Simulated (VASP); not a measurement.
# Ti (P6_3/mmc) in VASP: notebook

Runs on Ti. Level: PBE. Tasks: relaxation of cell and atoms.

Program: VASP 6.6.1. These are calculated values, not measurements. Logs are shortened: lines on timing, memory, paths and dates and some standing lists are left out, and cuts for length are marked.

## Step 1: The cell of the first run

It takes space group P6_3/mmc (No. 194, hexagonal). Conventional cell: a = 2.950 Å, b = 2.950 Å, c = 4.686 Å, α = 90.00°, β = 90.00°, γ = 120.00°. Ti (site symmetry -6m2) has 12 Ti at 2.90 to 2.95 Å within 3.8 Å.

## Step 2: Relaxation of cell and atoms, PBE

Input file INCAR:

```
SYSTEM = Ti
ALGO     = Fast           ! electronic algorithm
EDIFF    = 1E-7           ! SCF threshold, eV
EDIFFG   = -0.01          ! ionic threshold
ENCUT    = 600            ! plane-wave cutoff, eV
GGA      = PE             ! functional
IBRION   = 2              ! ionic algorithm
ISIF     = 3              ! what is computed and relaxed
ISMEAR   = 0              ! smearing method
LASPH    = .True.         ! aspherical terms in the spheres
LCHARG   = .False.        ! write CHGCAR
LREAL    = .False.        ! projectors in reciprocal space
LWAVE    = .False.        ! write WAVECAR
NELM     = 80             ! most SCF steps
NSW      = 100            ! ionic steps
PREC     = Accurate       ! precision mode
SIGMA    = 0.1            ! smearing width, eV
```

Input file KPOINTS:

```
k-points
0
Gamma
  21 21 12
  0 0 0
```

Input file POSCAR:

```
Ti
1.0
    2.9499978604      0.0000000000      0.0000000000
   -1.4749989302      2.5547730882      0.0000000000
    0.0000000000      0.0000000000      4.6860000000
Ti
2
Direct
    0.3333333333      0.6666666667      0.2500000000
    0.6666666667      0.3333333333      0.7500000000
```

Potentials or basis: VASP PAW PBE potentials, release 64 (Ti_sv).

Started as:

```bash
$ cat potpaw_PBE.64/Ti_sv/POTCAR > POTCAR
$ mpirun -np 1 vasp_std > vasp.out
```

OUTCAR:

```text
SYSTEM = Ti
   EDIFF = 1E-7
   EDIFFG = -0.01
   ENCUT = 600
   GGA = PE
   IBRION = 2
   ISIF = 3
   ISMEAR = 0
   LASPH = .True.
   LREAL = .False.
   NELM = 80
   NSW = 100
   PREC = Accurate

 ion  position               nearest neighbor table
   1  0.333  0.667  0.250-   2 2.90   2 2.90   2 2.90   2 2.90   2 2.90   2 2.90
   2  0.667  0.333  0.750-   1 2.90   1 2.90   1 2.90   1 2.90   1 2.90   1 2.90

  LATTYP: Found a hexagonal cell.
 ALAT       =     2.9499978604
 C/A-ratio  =     1.5884757284

  Lattice vectors:

 A1 = (   2.9499978604,   0.0000000000,   0.0000000000)
 A2 = (  -1.4749989302,   2.5547730882,   0.0000000000)
 A3 = (   0.0000000000,   0.0000000000,   4.6860000000)

Analysis of symmetry for initial positions (statically):
=====================================================================
 Subroutine PRICEL returns:
 Original cell was already a primitive cell.

 Routine SETGRP: Setting up the symmetry group for a
 hexagonal supercell.

 Subroutine GETGRP returns: Found 24 space group operations
 (whereof 12 operations were pure point group operations)
 out of a pool of 24 trial point group operations.

The static configuration has the point symmetry D_3d.
 The point group associated with its full space group is D_6h.

Analysis of symmetry for dynamics (positions and initial velocities):
=====================================================================
 Subroutine PRICEL returns:
 Original cell was already a primitive cell.

 Routine SETGRP: Setting up the symmetry group for a
 hexagonal supercell.

 Subroutine GETGRP returns: Found 24 space group operations
 (whereof 12 operations were pure point group operations)
 out of a pool of 24 trial point group operations.

The dynamic configuration has the point symmetry D_3d.
 The point group associated with its full space group is D_6h.

 Subroutine INISYM returns: Found 24 space group operations
 (whereof 12 operations are pure point group operations),
 and found     1 'primitive' translations

----------------------------------------------------------------------------------------

                                     Primitive cell

  volume of cell :      35.3164

  direct lattice vectors                    reciprocal lattice vectors
     2.949997860  0.000000000  0.000000000     0.338983297  0.195712098  0.000000000
    -1.474998930  2.554773088  0.000000000     0.000000000  0.391424195  0.000000000
     0.000000000  0.000000000  4.686000000     0.000000000  0.000000000  0.213401622

  length of vectors
     2.949997860  2.949997860  4.686000000     0.391424195  0.391424195  0.213401622

  position of ions in fractional coordinates (direct lattice)
     0.333333333  0.666666667  0.250000000
     0.666666667  0.333333333  0.750000000

  ion indices of the primitive-cell ions
   primitive index   ion index
                 1           1
                 2           2

----------------------------------------------------------------------------------------

 KPOINTS: k-points

Automatic generation of k-mesh.
 Grid dimensions read from file:
 generate k-points for:   21   21   12

 Generating k-lattice:

  Cartesian coordinates                     Fractional coordinates (reciprocal lattice)
     0.016142062  0.009319624  0.000000000     0.047619048  0.000000000  0.000000000
     0.000000000  0.018639247  0.000000000     0.000000000  0.047619048  0.000000000
     0.000000000  0.000000000  0.017783468     0.000000000  0.000000000  0.083333333

  Length of vectors
     0.018639247  0.018639247  0.017783468

  Shift w.r.t. Gamma in fractional coordinates (k-lattice)
     0.000000000  0.000000000  0.000000000

 Subroutine IBZKPT returns following result:
 ===========================================

 Found    336 irreducible k-points:

 Following reciprocal coordinates:
            Coordinates               Weight
  0.000000  0.000000  0.000000      1.000000
  0.047619 -0.000000  0.000000      6.000000
  0.095238  0.000000  0.000000      6.000000
  0.142857 -0.000000  0.000000      6.000000
  0.190476  0.000000  0.000000      6.000000
  0.238095  0.000000  0.000000      6.000000
[... 16 lines left out ...]
  0.142857  0.095238  0.000000     12.000000
  0.190476  0.095238  0.000000     12.000000
 [... further k-points ...]
   k-points           NKPTS =    336   k-points in BZ     NKDIM =    336   number of bands    NBANDS=     16
   number of dos      NEDOS =    301   number of ions     NIONS =      2
   total plane-waves  NPLWV =  23040
   dimension x,y,z NGX =    24 NGY =   24 NGZ =   40
   dimension x,y,z NGXF=    48 NGYF=   48 NGZF=   80
   ions per type =               2
   NGX,Y,Z   is equivalent  to a cutoff of  13.53, 13.53, 14.19 a.u.
   NGXF,Y,Z  is equivalent  to a cutoff of  27.05, 27.05, 28.38 a.u.
 SYSTEM =  Ti
   PREC   = accura    normal or accurate (medium, high low for compatibility)
   ISTART =      0    job   : 0-new  1-cont  2-samecut
   ICHARG =      2    charge: 1-file 2-atom 10-const
   ISPIN  =      1    spin polarized calculation?
   LNONCOLLINEAR =      F non collinear calculations
   LSORBIT =      F    spin-orbit coupling
   LASPH  =      T    aspherical Exc in radial PAW
   ENCUT  =  600.0 eV  44.10 Ry    6.64 a.u.   5.89  5.89  9.36*2*pi/ulx,y,z
   NELM   =     80;   NELMIN=  2; NELMDL= -5     # of ELM steps
   EDIFF  = 0.1E-06   stopping-criterion for ELM
   LREAL  =      F    real-space projection
   EDIFFG = -.1E-01   stopping-criterion for IOM
   NSW    =    100    number of steps for IOM
   IBRION =      2    ionic relax: 0-MD 1-quasi-New 2-CG
   NFREE  =      1    steps in history (QN), initial steepest desc. (CG)
   ISIF   =      3    stress and relaxation
   ISYM   =      2    0-nonsym 1-usesym 2-fastsym
   POTIM  = 0.5000    time-step for ionic-motion
   TEBEG  =    0.0;   TEEND  =   0.0 temperature during run
   PSTRESS=    0.0 pullay stress
   NELECT =      24.0000    total number of electrons
   NUPDOWN=      -1.0000    fix difference up-down
   EMIN   =  10.00;   EMAX   =-10.00  energy-range for DOS
   EFERMI =   0.00;   METHOD = LEGACY
   ISMEAR =     0;   SIGMA  =   0.10  broadening in eV -4-tet -1-fermi 0-gaus
   EFERMI_NEDOS =   21; number of points for ismear=-14 and -15
   IALGO  =     68    algorithm
   IMIX   =      4    mixing-type and parameters
     AMIX     =   0.40;   BMIX     =  1.00
     AMIX_MAG =   1.60;   BMIX_MAG =  1.00
  volume/ion in A,a.u.               =      17.66       119.16
  Fermi-wavevector in a.u.,A,eV,Ry     =   1.439306  2.719894 28.185854  2.071602
  Thomas-Fermi vector in A             =   2.558176
   LORBIT       =      0    0 simple, 1 ext, 2 COOP (PROOUT), +10 PAW based schemes
   GGA     = PE    functional components
   LHFCALC =     F    Hartree Fock is set to
   AEXX    =    0.0000 exact exchange contribution
   IVDW    =     0    specifies the selected vdW correction
   LEPSILON=     F    determine dielectric tensor
   LRPA    =     F    only Hartree local field effects (RPA)
 conjugate gradient relaxation of ions
 non-spin polarized calculation
 RMM-DIIS sequential band-by-band and
 Gauss-broadening in eV      SIGMA  =   0.10
  energy-cutoff  :      600.00
  volume of cell :       35.32
 maximum number of plane-waves:      1194
 NGX is ok and might be reduce to    24

--------------------------------------- Ionic step        1  -------------------------------------------

 number of electron      23.9999997 magnetization

 Free energy of the ion-electron system (eV)
  ---------------------------------------------------
  ext. energy  EPLUGINS =         0.00000000
  ---------------------------------------------------
  free energy    TOTEN  =       -15.67295674 eV

  energy without entropy =      -15.66288798  energy(sigma->0) =      -15.66792236

------------------------ aborting loop because EDIFF is reached ----------------------------------------

  FORCE on cell =-STRESS in cart. coord.  units (eV):
  Direction    XX          YY          ZZ          XY          YZ          ZX
  --------------------------------------------------------------------------------------
  -------------------------------------------------------------------------------------
  Total       -0.4561997     -0.4561997     -0.5483031      0.0000000     -0.0000000      0.0000000
  in kB      -20.6961353    -20.6961353    -24.8745352      0.0000000     -0.0000000      0.0000000
  external PRESSURE =     -22.0889353 kB  Pullay stress =       0.0000000 kB
[... 89 lines left out ...]
  FREE ENERGIE OF THE ION-ELECTRON SYSTEM (eV)
  ---------------------------------------------------
  free  energy   TOTEN  =       -15.6767460523 eV

  energy  without entropy=      -15.6668130523  energy(sigma->0) =      -15.67177955

[... ionic steps 4 to 9 ...]

--------------------------------------- Ionic step       10  -------------------------------------------

 number of electron      23.9999993 magnetization

------------------------ aborting loop because EDIFF is reached ----------------------------------------

  FORCE on cell =-STRESS in cart. coord.  units (eV):
  Direction    XX          YY          ZZ          XY          YZ          ZX
  --------------------------------------------------------------------------------------
  -------------------------------------------------------------------------------------
  Total       -0.0065045     -0.0065045     -0.0406338     -0.0000000      0.0000000      0.0000000
  in kB       -0.3000237     -0.3000237     -1.8742670     -0.0000000      0.0000000      0.0000000
  external PRESSURE =      -0.8247715 kB  Pullay stress =       0.0000000 kB
[... 57 lines left out ...]
  energy  without entropy=      -15.6668713161  energy(sigma->0) =      -15.67183803

--------------------------------------- Ionic step       12  -------------------------------------------

 number of electron      23.9999993 magnetization

 Free energy of the ion-electron system (eV)
  ---------------------------------------------------
  ext. energy  EPLUGINS =         0.00000000
  ---------------------------------------------------
  free energy    TOTEN  =       -15.67680742 eV

  energy without entropy =      -15.66687811  energy(sigma->0) =      -15.67184277

 E-fermi :   8.3548     XC(G=0): -11.5014

 val. band max:        8.3515246504   @ k =   0.0952   0.0000   0.1667
 cond. band min:       8.3553048867   @ k =   0.2857   0.1905   0.5000
 fundamental gap:      0.0037802363
 Fermi energy:         8.3548122785

 k-point     1 :       0.0000    0.0000    0.0000
  band No.  band energies     occupation
      1     -48.5153      2.00000
      2     -48.3774      2.00000
      3     -25.1067      2.00000
      4     -24.4602      2.00000
      5     -24.4602      2.00000
      6     -24.3950      2.00000
[... 8 lines left out ...]
     15       9.6193      0.00000
     16       9.6193      0.00000
[... 420 lines left out ...]
  band No.  band energies     occupation
      1     -48.4615      2.00000
      2     -48.3594      2.00000
      3     -24.9803      2.00000
      4     -24.6774      2.00000
      5     -24.6194      2.00000
      6     -24.5161      2.00000
[... 8 lines left out ...]
     15       9.5817      0.00000
     16      10.1320      0.00000

 [... further k-points ...]

------------------------ aborting loop because EDIFF is reached ----------------------------------------

  FORCE on cell =-STRESS in cart. coord.  units (eV):
  Direction    XX          YY          ZZ          XY          YZ          ZX
  --------------------------------------------------------------------------------------
  -------------------------------------------------------------------------------------
  Total       -0.0162713     -0.0162713     -0.0049748     -0.0000000     -0.0000000      0.0000000
  in kB       -0.7511249     -0.7511249     -0.2296517     -0.0000000     -0.0000000      0.0000000
  external PRESSURE =      -0.5773005 kB  Pullay stress =       0.0000000 kB
[... 17 lines left out ...]
  FREE ENERGIE OF THE ION-ELECTRON SYSTEM (eV)
  ---------------------------------------------------
  free  energy   TOTEN  =       -15.6768074242 eV

  energy  without entropy=      -15.6668781072  energy(sigma->0) =      -15.67184277

 reached required accuracy - stopping structural energy minimisation
```

Wall time 27 min (1 thread of Intel Xeon 6975P-C (Granite Rapids), shared host); peak memory 0.37 GiB.

What came out:

| Property | Result |
| --- | --- |
| Free energy | -15.6768 eV |
| Relaxed volume | 17.35 Å³/atom |
| Relaxed cell | a = 2.937 Å, b = 2.937 Å, c = 4.646 Å, α = 90.00°, β = 90.00°, γ = 120.00° |
| Space group after relaxing (to 0.1 Å) | P6_3/mmc (No. 194) |
| Energy gained by relaxing | 1.9 meV/atom |
| Ionic steps | 12 |
| Pressure after relaxing | -0.1 GPa |
| Band gap on the k mesh | zero (bands 12 and 13 overlap by 1.10 eV) |

The path:
```csv
step,energy change (eV),largest force (eV/Å),pressure (GPa),volume (Å³)
1,0.0000,0.0000,-2.21,35.32
2,0.0000,0.0000,1.99,34.09
3,-0.0038,0.0000,-0.01,34.72
4,-0.0038,0.0000,-0.06,34.71
5,-0.0029,0.0000,0.89,34.40
6,-0.0038,0.0000,0.12,34.68
7,-0.0038,0.0000,-0.13,34.74
8,-0.0038,0.0000,-0.08,34.72
9,-0.0038,0.0000,-0.07,34.73
10,-0.0038,0.0000,-0.08,34.73
11,-0.0038,0.0000,-0.12,34.72
12,-0.0039,0.0000,-0.06,34.71
```

Final structure:
```
Ti
1.0
     2.93712    0.00000    0.00000
    -1.46856    2.54362    0.00000
     0.00000    0.00000    4.64566
Ti
2
Cartesian
  0.0000 1.6957 1.1614
  1.4686 0.8479 3.4842
```

## Step 3: Relaxation of cell and atoms, PBE

Input file INCAR:

```
PREC = Accurate ; ENCUT = 600
EDIFF = 1E-7 ; ISMEAR = 0
SIGMA = 0.1 ; LREAL = False
LASPH = True ; NELM = 80
ALGO = Fast ; ISIF = 3
LWAVE = False ; LCHARG = False
GGA = PE ; IBRION = 2
NSW = 100 ; EDIFFG = -0.01
```

Input file KPOINTS:

```
regular mesh
0
Gamma
  18 18 6
```

Input file POSCAR:

```
Ti
1.0
    2.9213764751      0.0000000000      0.0000000000
   -1.4606882375      2.5299862414      0.0000000000
    0.0000000000      0.0000000000      9.4366329002
Ti
4
Direct
    0.0000000000      0.0000000000      0.5000000000
    0.0000000000      0.0000000000      0.0000000000
    0.3333333333      0.6666666667      0.7500000000
    0.6666666667      0.3333333333      0.2500000000
```

Potentials or basis: VASP PAW PBE potentials, release 64 (Ti_sv).

Started as:

```bash
$ cat potpaw_PBE.64/Ti_sv/POTCAR > POTCAR
$ mpirun -np 1 vasp_std > vasp.out
```

Run time: 42 min. Hardware: 1 thread of Intel Xeon 8259CL, shared host; peak memory 0.41 GiB.

The run converged. Its results:

| Item | Value |
| --- | --- |
| Free energy | -31.1856 eV |
| Relaxed volume | 17.43 Å³/atom |
| Relaxed cell | a = 2.934 Å, b = 2.934 Å, c = 9.355 Å, α = 90.00°, β = 90.00°, γ = 120.00° |
| Space group after relaxing (to 0.1 Å) | P6_3/mmc (No. 194) |
| Energy gained by relaxing | 0.7 meV/atom |
| Ionic steps | 3 |
| Pressure after relaxing | 0.0 GPa |
| Band gap on the k mesh | zero (bands 24 and 25 overlap by 1.20 eV) |

Step by step:
```
step  energy change (eV)  largest force (eV/Å)  pressure (GPa)  volume (Å³)
   1              0.0000                0.0000           -0.01        69.75
   2             -0.0024                0.0000            0.03        69.73
   3             -0.0029                0.0000            0.05        69.72
```

Final structure:
```yaml
crystal:
  lattice:
    - [2.93364, 0.00000, 0.00000]
    - [-1.46682, 2.54060, 0.00000]
    - [0.00000, 0.00000, 9.35475]
  atoms:
    - { symbol: Ti, position: [0.00000, 0.00000, 0.50000] }
    - { symbol: Ti, position: [0.00000, 0.00000, 0.00000] }
    - { symbol: Ti, position: [0.33333, 0.66667, 0.75000] }
    - { symbol: Ti, position: [0.66667, 0.33333, 0.25000] }
```

Levels at points of the mesh, in eV from the Fermi level:
| k point | band 22 | band 23 | band 24 | band 25 | band 26 | band 27 |
| --- | --- | --- | --- | --- | --- | --- |
| (0.00, 0.00, 0.00) | 0.13 | 0.65 | 0.65 | 0.72 | 0.72 | 0.78 |
| (0.50, 0.00, 0.00) | -1.20 | -1.04 | -0.13 | 0.08 | 0.58 | 1.13 |
| (0.00, 0.00, 0.50) | 0.19 | 0.65 | 0.67 | 0.79 | 0.80 | 0.81 |
| (0.50, 0.00, 0.50) | -1.49 | -0.23 | -0.23 | 0.70 | 0.71 | 0.92 |

[end of part 1 of 2]

The gap in the log of VASP goes by the Fermi energy; the results here count the filled bands.